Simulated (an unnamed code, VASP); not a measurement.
# One calculation of BeV, two programs

```
CELL_PARAMETERS angstrom
0.00000 2.26633 2.26633
2.26633 0.00000 2.26633
2.26633 2.26633 0.00000
ATOMIC_POSITIONS crystal
Be 0.00000 0.00000 0.00000
V 0.50000 0.50000 0.50000
```

Alike in both runs: functional PBE; k mesh 22 × 22 × 22; occupations gaussian, width 0.1 eV; no spin polarisation.

The unnamed code relaxed the structure, and its values are those at the end. VASP's run is a single point on that final structure, the one shown.

|  | VASP | unnamed code |
| --- | --- | --- |
| version | VASP 6.6.1 | unnamed code |
| potentials or method | VASP PAW PBE potentials, release 64 (Be, V_sv) | scalar-relativistic, plane waves, PAW |
| plane-wave cutoff (eV) | 520 | 420 |
| valence electrons in the cell | 15 | 15 |

```tsv
	VASP	unnamed code	unnamed code less VASP
gap on the k mesh at the Fermi level (eV)	none	none	-
pressure (GPa)	0.2	0.0	-0.17
```

A gap of «none» marks a metal or a gap that the smearing closes.

Cost of the runs:

- unnamed code: 18 s of wall time on 1 thread of an Arm Neoverse V2, started by `dft run input.yaml --threads 1 --pin off --max-ram 2560MiB --backend cpu --events-out ev --progress --plain --runs-dir out`.

Each run was timed once on a host shared with other jobs, which can slow it. The unnamed code's time covers its whole relaxation, of 3 steps. The unnamed code was a development build.
